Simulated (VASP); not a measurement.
# Li (Im-3m) in VASP: relaxation of volume and atoms at fixed shape with PBE

Aim: the relaxation of volume and atoms at fixed shape of Li with PBE.

Program: VASP 6.6.1. These are calculated values, not measurements. Logs are shortened: lines on timing, memory, paths and dates and some standing lists are left out, and cuts for length are marked.

## (1) The cell of the first run

It takes space group Im-3m (No. 229, cubic). Conventional cell: a = 3.509 Å, b = 3.509 Å, c = 3.509 Å, α = 90.00°, β = 90.00°, γ = 90.00°. Li (site symmetry m-3m) has 14 Li at 3.04 to 3.51 Å within 4.0 Å.

## (2) Relaxation of volume and atoms at fixed shape, PBE

Contents of INCAR:

```
SYSTEM = Li
  PREC = Accurate
  ENCUT = 750
  EDIFF = 1E-7
  ISMEAR = -1
  SIGMA = 0.05
  LREAL = .False.
  LASPH = .True.
  NELM = 120
  ALGO = Normal
  ISIF = 8
  LWAVE = .False.
  LCHARG = .False.
  GGA = PE
  IBRION = 2
  NSW = 60
  EDIFFG = -0.03
  GGA_COMPAT = .False.
  NELMIN = 4
```

Contents of KPOINTS:

```
Automatic mesh
0
Gamma
  9 9 9
  0 0 0
```

Contents of POSCAR:

```
Li
1.0
   -1.7546500000      1.7546500000      1.7546500000
    1.7546500000     -1.7546500000      1.7546500000
    1.7546500000      1.7546500000     -1.7546500000
Li
1
Direct
    0.0000000000      0.0000000000      0.0000000000
```

Potentials or basis: VASP PAW PBE potentials, release 64 (Li_sv).

The run is started by

```
$ cat potpaw_PBE.64/Li_sv/POTCAR > POTCAR
$ mpirun -np 1 vasp_std > vasp.out
```

OUTCAR:

```text
SYSTEM = Li
   PREC = Accurate
   ENCUT = 750
   EDIFF = 1E-7
   ISMEAR = -1
   LREAL = .False.
   LASPH = .True.
   NELM = 120
   ISIF = 8
   GGA = PE
   IBRION = 2
   NSW = 60
   EDIFFG = -0.03
   NELMIN = 4

 ion  position               nearest neighbor table
   1  0.000  0.000  0.000-

  LATTYP: Found a body centered cubic cell.
 ALAT       =     3.5093000000

  Lattice vectors:

 A1 = (  -1.7546500000,   1.7546500000,   1.7546500000)
 A2 = (   1.7546500000,  -1.7546500000,   1.7546500000)
 A3 = (   1.7546500000,   1.7546500000,  -1.7546500000)

Analysis of symmetry for initial positions (statically):
=====================================================================
 Subroutine PRICEL returns:
 Original cell was already a primitive cell.

 Routine SETGRP: Setting up the symmetry group for a
 body centered cubic supercell.

 Subroutine GETGRP returns: Found 48 space group operations
 (whereof 48 operations were pure point group operations)
 out of a pool of 48 trial point group operations.

The static configuration has the point symmetry O_h .

Analysis of symmetry for dynamics (positions and initial velocities):
=====================================================================
 Subroutine PRICEL returns:
 Original cell was already a primitive cell.

 Routine SETGRP: Setting up the symmetry group for a
 body centered cubic supercell.

 Subroutine GETGRP returns: Found 48 space group operations
 (whereof 48 operations were pure point group operations)
 out of a pool of 48 trial point group operations.

The dynamic configuration has the point symmetry O_h .

 Subroutine INISYM returns: Found 48 space group operations
 (whereof 48 operations are pure point group operations),
 and found     1 'primitive' translations

----------------------------------------------------------------------------------------

                                     Primitive cell

  volume of cell :      21.6088

  direct lattice vectors                    reciprocal lattice vectors
    -1.754650000  1.754650000  1.754650000     0.000000000  0.284957114  0.284957114
     1.754650000 -1.754650000  1.754650000     0.284957114  0.000000000  0.284957114
     1.754650000  1.754650000 -1.754650000     0.284957114  0.284957114  0.000000000

  length of vectors
     3.039142950  3.039142950  3.039142950     0.402990215  0.402990215  0.402990215

  position of ions in fractional coordinates (direct lattice)
     0.000000000  0.000000000  0.000000000

  ion indices of the primitive-cell ions
   primitive index   ion index
                 1           1

----------------------------------------------------------------------------------------

 KPOINTS: Automatic mesh

Automatic generation of k-mesh.
 Grid dimensions read from file:
 generate k-points for:    9    9    9

 Generating k-lattice:

  Cartesian coordinates                     Fractional coordinates (reciprocal lattice)
     0.000000000  0.031661902  0.031661902     0.111111111  0.000000000  0.000000000
     0.031661902  0.000000000  0.031661902     0.000000000  0.111111111  0.000000000
     0.031661902  0.031661902  0.000000000     0.000000000  0.000000000  0.111111111

  Length of vectors
     0.044776691  0.044776691  0.044776691

  Shift w.r.t. Gamma in fractional coordinates (k-lattice)
     0.000000000  0.000000000  0.000000000

 Subroutine IBZKPT returns following result:
 ===========================================

 Found     35 irreducible k-points:

 Following reciprocal coordinates:
            Coordinates               Weight
  0.000000  0.000000  0.000000      1.000000
  0.111111  0.000000  0.000000     12.000000
  0.222222  0.000000  0.000000     12.000000
  0.333333  0.000000  0.000000     12.000000
  0.444444  0.000000  0.000000     12.000000
  0.111111  0.111111  0.000000     24.000000
[... 16 lines left out ...]
 -0.333333  0.444444  0.111111     48.000000
 -0.444444 -0.444444  0.111111     24.000000
 [... further k-points ...]
   k-points           NKPTS =     35   k-points in BZ     NKDIM =     35   number of bands    NBANDS=      5
   number of dos      NEDOS =    301   number of ions     NIONS =      1
   total plane-waves  NPLWV =  21952
   dimension x,y,z NGX =    28 NGY =   28 NGZ =   28
   dimension x,y,z NGXF=    56 NGYF=   56 NGZF=   56
   ions per type =               1
   NGX,Y,Z   is equivalent  to a cutoff of  15.32, 15.32, 15.32 a.u.
   NGXF,Y,Z  is equivalent  to a cutoff of  30.63, 30.63, 30.63 a.u.
 SYSTEM =  Li
   PREC   = accura    normal or accurate (medium, high low for compatibility)
   ISTART =      0    job   : 0-new  1-cont  2-samecut
   ICHARG =      2    charge: 1-file 2-atom 10-const
   ISPIN  =      1    spin polarized calculation?
   LNONCOLLINEAR =      F non collinear calculations
   LSORBIT =      F    spin-orbit coupling
   LASPH  =      T    aspherical Exc in radial PAW
   ENCUT  =  750.0 eV  55.12 Ry    7.42 a.u.   6.79  6.79  6.79*2*pi/ulx,y,z
   NELM   =    120;   NELMIN=  4; NELMDL= -5     # of ELM steps
   EDIFF  = 0.1E-06   stopping-criterion for ELM
   LREAL  =      F    real-space projection
   EDIFFG = -.3E-01   stopping-criterion for IOM
   NSW    =     60    number of steps for IOM
   IBRION =      2    ionic relax: 0-MD 1-quasi-New 2-CG
   NFREE  =      1    steps in history (QN), initial steepest desc. (CG)
   ISIF   =      8    stress and relaxation
   ISYM   =      2    0-nonsym 1-usesym 2-fastsym
   POTIM  = 0.5000    time-step for ionic-motion
   TEBEG  =    0.0;   TEEND  =   0.0 temperature during run
   PSTRESS=    0.0 pullay stress
   NELECT =       3.0000    total number of electrons
   NUPDOWN=      -1.0000    fix difference up-down
   EMIN   =  10.00;   EMAX   =-10.00  energy-range for DOS
   EFERMI =   0.00;   METHOD = LEGACY
   ISMEAR =    -1;   SIGMA  =   0.05  broadening in eV -4-tet -1-fermi 0-gaus
   EFERMI_NEDOS =   21; number of points for ismear=-14 and -15
   IALGO  =     38    algorithm
   IMIX   =      4    mixing-type and parameters
     AMIX     =   0.40;   BMIX     =  1.00
     AMIX_MAG =   1.60;   BMIX_MAG =  1.00
  volume/ion in A,a.u.               =      21.61       145.82
  Fermi-wavevector in a.u.,A,eV,Ry     =   0.847692  1.601906  9.776898  0.718582
  Thomas-Fermi vector in A             =   1.963238
   LORBIT       =      0    0 simple, 1 ext, 2 COOP (PROOUT), +10 PAW based schemes
   GGA     = PE    functional components
   LHFCALC =     F    Hartree Fock is set to
   AEXX    =    0.0000 exact exchange contribution
   IVDW    =     0    specifies the selected vdW correction
   LEPSILON=     F    determine dielectric tensor
   LRPA    =     F    only Hartree local field effects (RPA)
 conjugate gradient relaxation of ions
 non-spin polarized calculation
  energy-cutoff  :      750.00
  volume of cell :       21.61
 maximum number of plane-waves:      1017
   NGX = 13   NGY = 13   NGZ = 13

--------------------------------------- Ionic step        1  -------------------------------------------

 number of electron       2.9999999 magnetization

 Free energy of the ion-electron system (eV)
  ---------------------------------------------------
  ext. energy  EPLUGINS =         0.00000000
  ---------------------------------------------------
  free energy    TOTEN  =        -1.90654185 eV

  energy without entropy =       -1.90141990  energy(sigma->0) =       -1.90398088

------------------------ aborting loop because EDIFF is reached ----------------------------------------

  FORCE on cell =-STRESS in cart. coord.  units (eV):
  Direction    XX          YY          ZZ          XY          YZ          ZX
  --------------------------------------------------------------------------------------
  -------------------------------------------------------------------------------------
  Total       -0.1239138     -0.1239138     -0.1239138      0.0000000      0.0000000     -0.0000000
  in kB       -9.1875281     -9.1875281     -9.1875281      0.0000000      0.0000000     -0.0000000
  external PRESSURE =      -9.1875281 kB  Pullay stress =       0.0000000 kB
[... 55 lines left out ...]
  energy  without entropy=       -1.9033776507  energy(sigma->0) =       -1.90593523

--------------------------------------- Ionic step        3  -------------------------------------------

 number of electron       3.0000004 magnetization

 Free energy of the ion-electron system (eV)
  ---------------------------------------------------
  ext. energy  EPLUGINS =         0.00000000
  ---------------------------------------------------
  free energy    TOTEN  =        -1.91091317 eV

  energy without entropy =       -1.90582160  energy(sigma->0) =       -1.90836738

 E-fermi :   0.6013     XC(G=0):  -7.0432

 val. band max:        0.5598993334   @ k =  -0.3333   0.4444   0.1111
 cond. band min:       0.8149326653   @ k =  -0.4444   0.4444   0.1111
 fundamental gap:      0.2550333319
 Fermi energy:         0.6012507364

 k-point     1 :       0.0000    0.0000    0.0000
  band No.  band energies     occupation
      1     -45.8990      2.00000
      2      -2.9482      2.00000
      3      15.2241      0.00000
      4      15.2241      0.00000
      5      15.2241      0.00000

 k-point     2 :       0.1111    0.0000    0.0000
  band No.  band energies     occupation
      1     -45.8967      2.00000
      2      -2.7145      2.00000
      3      13.6443      0.00000
      4      14.2351      0.00000
      5      14.8253      0.00000
[... 169 lines left out ...]
 k-point    24 :      -0.4444   -0.4444    0.1111
  band No.  band energies     occupation
      1     -45.8765      2.00000
      2       1.7148      0.00000
      3       4.0428      0.00000
      4       8.1014      0.00000
      5      12.7213      0.00000

 [... further k-points ...]
[... 5 lines left out ...]
  --------------------------------------------------------------------------------------
  -------------------------------------------------------------------------------------
  Total       -0.0117421     -0.0117421     -0.0117421     -0.0000000     -0.0000000      0.0000000
  in kB       -0.9276861     -0.9276861     -0.9276861     -0.0000000     -0.0000000      0.0000000
  external PRESSURE =      -0.9276861 kB  Pullay stress =       0.0000000 kB
[... 16 lines left out ...]
  FREE ENERGIE OF THE ION-ELECTRON SYSTEM (eV)
  ---------------------------------------------------
  free  energy   TOTEN  =        -1.9109131708 eV

  energy  without entropy=       -1.9058215965  energy(sigma->0) =       -1.90836738

 reached required accuracy - stopping structural energy minimisation
```

It took 15 s on 1 thread of Intel Xeon 8481C, shared host; peak memory 0.14 GiB.

Results:

* Free energy: -1.9109 eV
* Relaxed volume: 20.28 Å³/atom
* Relaxed cell: a = 2.975 Å, b = 2.975 Å, c = 2.975 Å, α = 109.47°, β = 109.47°, γ = 109.47°
* Space group after relaxing (to 0.1 Å): Im-3m (No. 229)
* Energy gained by relaxing: 4.4 meV/atom
* Ionic steps: 3
* Pressure after relaxing: -0.1 GPa
* Band gap on the k mesh: zero (an odd number of electrons rules out a gap without spin polarisation)

The path:
| step | energy change (eV) | largest force (eV/Å) | pressure (GPa) | volume (Å³) |
| --- | --- | --- | --- | --- |
| 1 | 0.0000 | 0.0000 | -0.92 | 21.61 |
| 2 | -0.0020 | 0.0000 | -0.70 | 21.22 |
| 3 | -0.0044 | 0.0000 | -0.09 | 20.28 |

Final structure:
```cif
data_structure
_symmetry_space_group_name_H-M 'P 1'
_symmetry_Int_Tables_number 1
_cell_length_a 2.9755
_cell_length_b 2.9755
_cell_length_c 2.9755
_cell_angle_alpha 109.471
_cell_angle_beta 109.471
_cell_angle_gamma 109.471
_cell_volume 20.28
loop_
_atom_site_label
_atom_site_type_symbol
_atom_site_fract_x
_atom_site_fract_y
_atom_site_fract_z
_atom_site_occupancy
Li1 Li 0.00000 0.00000 0.00000 1
```

Levels at points of the mesh, in eV from the Fermi level:
| k point | band 1 | band 2 | band 3 | band 4 | band 5 |
| --- | --- | --- | --- | --- | --- |
| (0.00, 0.00, 0.00) | -46.50 | -3.55 | 14.62 | 14.62 | 14.62 |

The gap in the log of VASP goes by the Fermi energy; the results here count the filled bands.